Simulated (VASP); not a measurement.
# C25O in VASP: further runs, part 2 of 2

VASP 6.6.1. Earlier steps stand in the parts before.

## 3. Single point, PBE

The input, INCAR:

```
SYSTEM = C25O
  PREC = Accurate
  ENCUT = 520
  EDIFF = 1E-6
  ISMEAR = 0
  SIGMA = 0.05
  LREAL = Auto
  LASPH = .TRUE.
  NELM = 80
  ALGO = Normal
  ISIF = 2
  LWAVE = .FALSE.
  LCHARG = .FALSE.
  LDIPOL = .TRUE.
  IDIPOL = 3
  DIPOL = 0.5 0.5 0.303
  GGA = PE
  NBANDS = 72
```

The input, KPOINTS:

```
regular mesh
0
G
  6 6 1
  0 0 0
```

The input, POSCAR:

```
C25O
1.0
    5.0509324483      0.0000000000      0.0000000000
   -2.5254662241      4.3742358130      0.0000000000
    0.0000000000      0.0000000000     24.3675695640
C O
25 1
Direct
    0.1666666667      0.3333333333      0.1641526041
    0.1666666667      0.8333333333      0.1641526041
    0.6666666667      0.3333333333      0.1641526041
    0.6666666667      0.8333333333      0.1641526041
    0.0000000000      0.0000000000      0.1853081253
    0.0000000000      0.5000000000      0.1853081253
    0.5000000000      0.0000000000      0.1853081253
    0.5000000000      0.5000000000      0.1853081253
    0.0000000000      0.0000000000      0.2487746889
    0.0000000000      0.5000000000      0.2487746889
    0.5000000000      0.0000000000      0.2487746889
    0.5000000000      0.5000000000      0.2487746889
    0.3333333333      0.1666666667      0.2625971826
    0.3333333333      0.6666666667      0.2625971826
    0.8333333333      0.1666666667      0.2625971826
    0.8333333333      0.6666666667      0.2625971826
    0.3333333333      0.1666666667      0.4254554106
    0.3333333333      0.6666666667      0.4254554106
    0.8333333333      0.1666666667      0.4254554106
    0.8333333333      0.6666666667      0.4254554106
    0.1666666667      0.3333333333      0.4254658856
    0.1666666667      0.8333333333      0.4254658856
    0.6666666667      0.3333333333      0.4254658856
    0.6666666667      0.8333333333      0.4254658856
    0.6666666667      0.8333333333      0.4898957827
    0.6666666667      0.8333333333      0.5375000379
```

Potentials or basis: VASP PAW PBE potentials, release 64 (C, O).

On the command line:

```console
$ cat potpaw_PBE.64/C/POTCAR potpaw_PBE.64/O/POTCAR > POTCAR
$ mpirun -np 1 vasp_std > vasp.out
```

OUTCAR:

```text
SYSTEM = C25O
   PREC = Accurate
   ENCUT = 520
   EDIFF = 1E-6
   ISMEAR = 0
   LREAL = Auto
   LASPH = .TRUE.
   NELM = 80
   ISIF = 2
   GGA = PE

 ion  position               nearest neighbor table
   1  0.167  0.333  0.164-   5 1.55   8 1.55   6 1.55
   2  0.167  0.833  0.164-   6 1.55   7 1.55   5 1.55
   3  0.667  0.333  0.164-   7 1.55   6 1.55   8 1.55
   4  0.667  0.833  0.164-   8 1.55   5 1.55   7 1.55
   5  0.000  0.000  0.185-   1 1.55   4 1.55   2 1.55   9 1.55
   6  0.000  0.500  0.185-   2 1.55   3 1.55   1 1.55  10 1.55
   7  0.500  0.000  0.185-   3 1.55   2 1.55   4 1.55  11 1.55
   8  0.500  0.500  0.185-   4 1.55   1 1.55   3 1.55  12 1.55
   9  0.000  0.000  0.249-  16 1.50  13 1.50  15 1.50   5 1.55
  10  0.000  0.500  0.249-  15 1.50  14 1.50  16 1.50   6 1.55
  11  0.500  0.000  0.249-  14 1.50  15 1.50  13 1.50   7 1.55
  12  0.500  0.500  0.249-  13 1.50  16 1.50  14 1.50   8 1.55
  13  0.333  0.167  0.263-  12 1.50   9 1.50  11 1.50
  14  0.333  0.667  0.263-  11 1.50  10 1.50  12 1.50
  15  0.833  0.167  0.263-  10 1.50  11 1.50   9 1.50
  16  0.833  0.667  0.263-   9 1.50  12 1.50  10 1.50
[... 245 lines left out ...]
      5     -17.0468      2.00000
      6     -16.8884      2.00000
[... 465 lines left out ...]
     64       4.8908      0.00000
     65       4.9512      0.00000
 [bands above 65 left out]

------------------------ aborting loop because EDIFF is reached ----------------------------------------

 vacuum level on the upper side and lower side of the slab       (xc-potential included)        -0.870         0.636

  FORCE on cell =-STRESS in cart. coord.  units (eV):
  Direction    XX          YY          ZZ          XY          YZ          ZX
  --------------------------------------------------------------------------------------
  -------------------------------------------------------------------------------------
  Total      -15.8915919    -15.8915919     20.3845072     -0.0000000      0.0000000     -0.0000000
  in kB      -47.2924725    -47.2924725     60.6631324     -0.0000000      0.0000000     -0.0000000
  external PRESSURE =     -11.3072709 kB  Pullay stress =       0.0000000 kB

 VOLUME and BASIS-vectors are now :
 -----------------------------------------------------------------------------
  energy-cutoff  :      520.00
  volume of cell :      538.38
      direct lattice vectors                 reciprocal lattice vectors
     5.050932448  0.000000000  0.000000000     0.197983246  0.114305680  0.000000000
    -2.525466224  4.374235813  0.000000000     0.000000000  0.228611360  0.000000000
     0.000000000  0.000000000 24.367569564     0.000000000  0.000000000  0.041038151

 POSITION                                       TOTAL-FORCE (eV/Angst)
 -----------------------------------------------------------------------------------
      0.00000      1.45808      4.00000        -0.010123      0.005845      3.573567
     -1.26273      3.64520      4.00000        -0.000000     -0.011689      3.573567
      2.52547      1.45808      4.00000         0.010123      0.005845      3.573567
      1.26273      3.64520      4.00000         0.000000     -0.000000      3.590314
      0.00000      0.00000      4.51551         0.005010      0.002893     -7.763395
     -1.26273      2.18712      4.51551         0.000000     -0.000000     -7.792407
[... 18 lines left out ...]
      1.26273      3.64520     11.93757         0.000000     -0.000000     -0.798452
      1.26273      3.64520     13.09757         0.000000     -0.000000      1.248292
 -----------------------------------------------------------------------------------
    total drift:                                0.000001     -0.000001      0.042668

  FREE ENERGIE OF THE ION-ELECTRON SYSTEM (eV)
  ---------------------------------------------------
  free  energy   TOTEN  =      -216.5929116822 eV

  energy  without entropy=     -216.5879016155  energy(sigma->0) =     -216.59040665

 vacuum level on the upper side and lower side of the slab         3.365         4.906
```

OSZICAR:

```text
N       E                     dE             d eps       ncg     rms          rms(c)
DAV:   1     0.812017353952E+03    0.81202E+03   -0.47037E+04  1024   0.124E+03
DAV:   2    -0.119465117886E+03   -0.93148E+03   -0.89792E+03  1416   0.297E+02
DAV:   3    -0.223967517722E+03   -0.10450E+03   -0.10323E+03  1168   0.101E+02
[... 23 lines left out ...]
DAV:  27    -0.216592896874E+03   -0.20112E-04   -0.11646E-06   856   0.201E-03    0.222E-03
DAV:  28    -0.216592903526E+03   -0.66519E-05   -0.61374E-07   800   0.134E-03    0.470E-04
DAV:  29    -0.216592909809E+03   -0.62824E-05   -0.24262E-07   808   0.963E-04    0.201E-04
DAV:  30    -0.216592911159E+03   -0.13499E-05   -0.52927E-08   776   0.551E-04    0.183E-04
DAV:  31    -0.216592911682E+03   -0.52369E-06   -0.23624E-08   752   0.328E-04
   1 F= -.21659291E+03 E0= -.21659041E+03  d E =-.501007E-02
```

stdout:

```text
POSCAR found type information on POSCAR C O
 POSCAR found :  2 types and      26 ions
 scaLAPACK will be used
 LDA part: xc-table for (Slater+PW92), standard interpolation
 POSCAR, INCAR and KPOINTS ok, starting setup
 FFT: planning ... GRIDC
 FFT: planning ... GRID_SOFT
 FFT: planning ... GRID
 WAVECAR not read
 entering main loop
```

Run time: 14 min. Hardware: 1 thread of Intel Xeon Platinum 8488C (Sapphire Rapids), shared host; peak memory 0.68 GiB.

What came out:

* Free energy: -216.5929 eV
* Largest force: 7.792 eV/Å
* Band gap on the k mesh: zero (bands 53 and 54 overlap by 0.07 eV)

Forces on the atoms (eV/Å):
```
C   -0.010  0.006  3.574
C    0.000 -0.012  3.574
C    0.010  0.006  3.574
C    0.000  0.000  3.590
C    0.005  0.003 -7.763
C    0.000  0.000 -7.792
C   -0.005  0.003 -7.763
C    0.000 -0.006 -7.763
C    0.010  0.006  4.133
C    0.000  0.000  4.175
C   -0.010  0.006  4.133
C    0.000 -0.012  4.133
C    0.000  0.000  0.048
C   -0.014 -0.008  0.068
C    0.000  0.016  0.068
C    0.014 -0.008  0.068
C    0.000  0.000  0.121
C   -2.849 -1.645 -1.230
C    0.000  3.290 -1.230
C    2.849 -1.645 -1.230
C    0.016 -0.009 -0.205
C    0.000  0.019 -0.205
C   -0.016 -0.009 -0.205
C    0.000  0.000  3.682
C    0.000  0.000 -0.798
O    0.000  0.000  1.248
```

Levels at points of the mesh, in eV from the Fermi level:
| k point | band 51 | band 52 | band 53 | band 54 | band 55 | band 56 |
| --- | --- | --- | --- | --- | --- | --- |
| (0.00, 0.00, 0.00) | -0.92 | -0.92 | -0.19 | 0.00 | 0.00 | 0.88 |
| (0.50, 0.00, 0.00) | -0.11 | -0.05 | 0.03 | 0.10 | 0.15 | 1.06 |
